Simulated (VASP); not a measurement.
# YbOs (Pm-3m) in VASP: notebook, part 2 of 2

VASP 6.6.1. Earlier steps stand in the parts before.

### Step 4. Single point, r2SCAN (volume scaled by 0.980)

Input file POSCAR:

```
YbOs
1.0
    3.3054290033      0.0000000000      0.0000000000
    0.0000000000      3.3054290033      0.0000000000
    0.0000000000      0.0000000000      3.3054290033
Yb Os
1 1
Direct
    0.0000000000      0.0000000000      0.0000000000
    0.5000000000      0.5000000000      0.5000000000
```

Input file INCAR.step1:

```
SYSTEM = YbOs
ALGO     = Normal         ! electronic algorithm
EDIFF    = 1E-4           ! SCF threshold, eV
ENCUT    = 520            ! plane-wave cutoff, eV
GGA      = PE             ! functional
ISMEAR   = 0              ! smearing method
LASPH    = .True.         ! aspherical terms in the spheres
LCHARG   = .False.        ! write CHGCAR
LREAL    = .False.        ! projectors in reciprocal space
LWAVE    = .True.         ! write WAVECAR
NBANDS   = 23             ! bands
NELM     = 100            ! most SCF steps
PREC     = Accurate       ! precision mode
SIGMA    = 0.05           ! smearing width, eV
```

Input file INCAR.step2:

```
SYSTEM = YbOs
ALGO     = Normal         ! electronic algorithm
EDIFF    = 1E-6           ! SCF threshold, eV
ENCUT    = 520            ! plane-wave cutoff, eV
ISIF     = 2              ! what is computed and relaxed
ISMEAR   = 0              ! smearing method
ISTART   = 1            
LASPH    = .True.         ! aspherical terms in the spheres
LCHARG   = .False.        ! write CHGCAR
LMIXTAU  = .True.       
LREAL    = .False.        ! projectors in reciprocal space
LWAVE    = .False.        ! write WAVECAR
METAGGA  = R2SCAN         ! meta-GGA
NBANDS   = 23             ! bands
NELM     = 100            ! most SCF steps
PREC     = Accurate       ! precision mode
SIGMA    = 0.05           ! smearing width, eV
```

Input file KPOINTS:

```
k-points
0
Gamma
  10 10 10
  0 0 0
```

Potentials or basis: VASP PAW PBE potentials, release 64 (Yb, Os).

Started as:

```
> cat potpaw_PBE.64/Yb/POTCAR potpaw_PBE.64/Os/POTCAR > POTCAR
> cp INCAR.step1 INCAR
> mpirun -np 1 vasp_std > vasp.out
> cp INCAR.step2 INCAR
> mpirun -np 1 vasp_std > vasp.out
```

OUTCAR:

```text
SYSTEM = YbOs
   EDIFF = 1E-6
   ENCUT = 520
   ISIF = 2
   ISMEAR = 0
   ISTART = 1
   LASPH = .True.
   LREAL = .False.
   METAGGA = R2SCAN
   NELM = 100
   PREC = Accurate

 ion  position               nearest neighbor table
   1  0.000  0.000  0.000-   2 2.86   2 2.86   2 2.86   2 2.86   2 2.86   2 2.86   2 2.86   2 2.86

   2  0.500  0.500  0.500-   1 2.86   1 2.86   1 2.86   1 2.86   1 2.86   1 2.86   1 2.86   1 2.86

  LATTYP: Found a simple cubic cell.
 ALAT       =     3.3054290033

  Lattice vectors:

 A1 = (   3.3054290033,   0.0000000000,   0.0000000000)
[... 190 lines left out ...]
      4     -19.4243      2.00000
      5      -2.8748      2.00000
      6       0.6017      2.00000
[... 613 lines left out ...]
     22      12.6165      0.00000
     23      14.3100      0.00000

 [... further k-points ...]
[... 5 lines left out ...]
  --------------------------------------------------------------------------------------
  -------------------------------------------------------------------------------------
  Total        0.8134316      0.8134316      0.8134316     -0.0000000      0.0000000      0.0000000
  in kB       36.0867793     36.0867793     36.0867793     -0.0000000      0.0000000      0.0000000
  external PRESSURE =      36.0867793 kB  Pullay stress =       0.0000000 kB

 VOLUME and BASIS-vectors are now :
 -----------------------------------------------------------------------------
  energy-cutoff  :      520.00
  volume of cell :       36.11
      direct lattice vectors                 reciprocal lattice vectors
     3.305429003  0.000000000  0.000000000     0.302532591  0.000000000  0.000000000
     0.000000000  3.305429003  0.000000000     0.000000000  0.302532591  0.000000000
     0.000000000  0.000000000  3.305429003     0.000000000  0.000000000  0.302532591

 POSITION                                       TOTAL-FORCE (eV/Angst)
 -----------------------------------------------------------------------------------
      0.00000      0.00000      0.00000         0.000000      0.000000      0.000000
      1.65271      1.65271      1.65271         0.000000      0.000000      0.000000
 -----------------------------------------------------------------------------------
    total drift:                               -0.000000      0.000000     -0.000000

  FREE ENERGIE OF THE ION-ELECTRON SYSTEM (eV)
  ---------------------------------------------------
  free  energy   TOTEN  =       -88.0509089454 eV

  energy  without entropy=      -88.0443817897  energy(sigma->0) =      -88.04764537
```

OUTCAR.step1:

```text
SYSTEM = YbOs
   EDIFF = 1E-4
   ENCUT = 520
   GGA = PE
   ISMEAR = 0
   LASPH = .True.
   LREAL = .False.
[... 846 lines left out ...]
      0.00000      0.00000      0.00000         0.000000      0.000000      0.000000
      1.65271      1.65271      1.65271         0.000000      0.000000      0.000000
 -----------------------------------------------------------------------------------
    total drift:                               -0.000000      0.000000     -0.000000

  FREE ENERGIE OF THE ION-ELECTRON SYSTEM (eV)
  ---------------------------------------------------
  free  energy   TOTEN  =       -14.0813415756 eV

  energy  without entropy=      -14.0744227903  energy(sigma->0) =      -14.07788218
```

Wall time 2.7 min (1 thread of Intel Xeon Platinum 8488C (Sapphire Rapids), shared host); peak memory 0.22 GiB.

What came out:

- Free energy: -88.0509 eV
- Pressure: 3.6 GPa
- Band gap on the k mesh: zero (band 16 reaches 5.92 eV, above the bottom of band 17 at 3.99 eV)

Caveat: the cell differs from its parent crystal (volume scaled by 0.980); the PAW data sets were made with another functional, which shifts forces and pressure a little; spin-orbit coupling is left out, which moves the levels of the heavy elements; without U or exact exchange the f levels are misplaced, which can close gaps and shift moments and volumes. Spin polarisation is off, so any magnetic state and its effect on volume and gap are missing.

### Step 5. Single point, r2SCAN

This run uses another cell than the first one, of 18.43 Å³/atom, 0.800 times its volume.

Input file POSCAR:

```
YbOs
1.0
    3.3277636606      0.0000000000      0.0000000000
    0.0000000000      3.3277636606      0.0000000000
    0.0000000000      0.0000000000      3.3277636606
Yb Os
1 1
Direct
    0.0000000000      0.0000000000      0.0000000000
    0.5000000000      0.5000000000      0.5000000000
```

Input file INCAR.step1:

```
ALGO = Normal ; EDIFF = 1E-4
ENCUT = 520 ; GGA = PE
ISMEAR = 0 ; LASPH = True
LCHARG = False ; LREAL = False
LWAVE = True ; NBANDS = 23
NELM = 100 ; PREC = Accurate
SIGMA = 0.05
```

Input file INCAR.step2:

```
ALGO = Normal ; EDIFF = 1E-7
ENCUT = 520 ; ISIF = 2
ISMEAR = 0 ; ISTART = 1
LASPH = True ; LCHARG = True
LELF = True ; LMIXTAU = True
LREAL = False ; LVHAR = True
LWAVE = False ; METAGGA = R2SCAN
NBANDS = 23 ; NELM = 100
PREC = Accurate ; SIGMA = 0.05
```

Input file KPOINTS:

```
k-points
0
Gamma
  10 10 10
```

Started as:

```
> cat potpaw_PBE.64/Yb/POTCAR potpaw_PBE.64/Os/POTCAR > POTCAR
> cp INCAR.step1 INCAR
> mpirun -np 1 vasp_std > vasp.out
> cp INCAR.step2 INCAR
> mpirun -np 1 vasp_std > vasp.out
```

It took 4 min on 1 thread of Intel Xeon Platinum 8488C (Sapphire Rapids), shared host; peak memory 0.22 GiB.

The run converged. Its results:

```
Free energy            : -88.0604 eV
Pressure               : 0.5 GPa
Band gap on the k mesh : zero (band 16 reaches 5.73 eV, above the bottom of band 17 at 3.85 eV)
```

Levels at points of the mesh, in eV from the Fermi level:
| k point | band 14 | band 15 | band 16 | band 17 | band 18 | band 19 |
| --- | --- | --- | --- | --- | --- | --- |
| (0.00, 0.00, 0.00) | -0.49 | -0.41 | -0.41 | -0.41 | 5.16 | 5.16 |
| (0.50, 0.00, 0.00) | -0.28 | 0.06 | 0.06 | 0.67 | 2.07 | 2.16 |
| (0.50, 0.50, 0.00) | -0.54 | -0.43 | 1.43 | 1.88 | 2.63 | 2.63 |
| (0.50, 0.50, 0.50) | -0.53 | 0.01 | 0.01 | 0.01 | 1.52 | 1.52 |

Caveat: the PAW data sets were made with another functional, which shifts forces and pressure a little; spin-orbit coupling is left out, which moves the levels of the heavy elements; without U or exact exchange the f levels are misplaced, which can close gaps and shift moments and volumes.

### Step 6. Single point, r2SCAN (volume scaled by 1.020)

Input file POSCAR:

```
YbOs
1.0
    3.3498024728      0.0000000000      0.0000000000
    0.0000000000      3.3498024728      0.0000000000
    0.0000000000      0.0000000000      3.3498024728
Yb Os
1 1
Direct
    0.0000000000      0.0000000000      0.0000000000
    0.5000000000      0.5000000000      0.5000000000
```

Input file INCAR.step1:

```
SYSTEM = YbOs
ALGO = Normal
EDIFF = 1E-4
ENCUT = 520
GGA = PE
ISMEAR = 0
LASPH = .True.
LCHARG = .False.
LREAL = .False.
LWAVE = .True.
NBANDS = 23
NELM = 80
PREC = Accurate
SIGMA = 0.05
```

Input file INCAR.step2:

```
SYSTEM = YbOs
ALGO = Normal
EDIFF = 1E-6
ENCUT = 520
ISIF = 2
ISMEAR = 0
ISTART = 1
LASPH = .True.
LCHARG = .False.
LMIXTAU = .True.
LREAL = .False.
LWAVE = .False.
METAGGA = R2SCAN
NBANDS = 23
NELM = 80
PREC = Accurate
SIGMA = 0.05
```

Input file KPOINTS:

```
k-points
0
Gamma
  10 10 10
  0 0 0
```

Potentials or basis: VASP PAW PBE potentials, release 64 (Yb, Os).

Started as:

```
> cat potpaw_PBE.64/Yb/POTCAR potpaw_PBE.64/Os/POTCAR > POTCAR
> cp INCAR.step1 INCAR
> mpirun -np 1 vasp_std > vasp.out
> cp INCAR.step2 INCAR
> mpirun -np 1 vasp_std > vasp.out
```

It took 3.4 min on 1 thread of Intel Xeon Platinum 8488C (Sapphire Rapids), shared host; peak memory 0.22 GiB.

The run converged. Its results:

| Property | Result |
| --- | --- |
| Free energy | -88.0571 eV |
| Pressure | -3.8 GPa |
| Band gap on the k mesh | zero (band 16 reaches 5.55 eV, above the bottom of band 17 at 3.72 eV) |

Levels at points of the mesh, in eV from the Fermi level:
| k point | band 14 | band 15 | band 16 | band 17 | band 18 | band 19 |
| --- | --- | --- | --- | --- | --- | --- |
| (0.00, 0.00, 0.00) | -0.48 | -0.38 | -0.38 | -0.38 | 5.12 | 5.12 |
| (0.50, 0.00, 0.00) | -0.27 | 0.06 | 0.06 | 0.65 | 2.01 | 2.22 |
| (0.50, 0.50, 0.00) | -0.53 | -0.42 | 1.41 | 1.83 | 2.54 | 2.54 |
| (0.50, 0.50, 0.50) | -0.51 | 0.06 | 0.06 | 0.06 | 1.50 | 1.50 |

Caveat: the cell differs from its parent crystal (volume scaled by 1.020); the PAW data sets were made with another functional, which shifts forces and pressure a little; spin-orbit coupling is left out, which moves the levels of the heavy elements; without U or exact exchange the f levels are misplaced, which can close gaps and shift moments and volumes. Spin polarisation is off, so any magnetic state and its effect on volume and gap are missing.

### Step 7. Summary

```csv
level,cell,k mesh,gap on the mesh (eV),pressure (GPa)
PBE,"a = 3.585 Å, 2 atoms",6 × 6 × 6,none,-15.5
r2SCAN,"a = 3.283 Å, 2 atoms",10 × 10 × 10,none,7.0
r2SCAN,"a = 3.305 Å, 2 atoms",10 × 10 × 10,none,3.6
r2SCAN,"a = 3.328 Å, 2 atoms",10 × 10 × 10,none,0.5
r2SCAN,"a = 3.350 Å, 2 atoms",10 × 10 × 10,none,-3.8
```

Alike in all rows: task single point; potentials or basis VASP PAW PBE potentials, release 64 (Yb, Os); no spin polarisation; cutoff (eV) 520; smearing gaussian 0.05 eV.

Caveats: spin-orbit coupling is left out, which moves the levels of the heavy elements; without U or exact exchange the f levels are misplaced, which can close gaps and shift moments and volumes; the PAW data sets were made with another functional, which shifts forces and pressure a little (some runs).

Absolute energies hang on the potentials; compare differences alone.
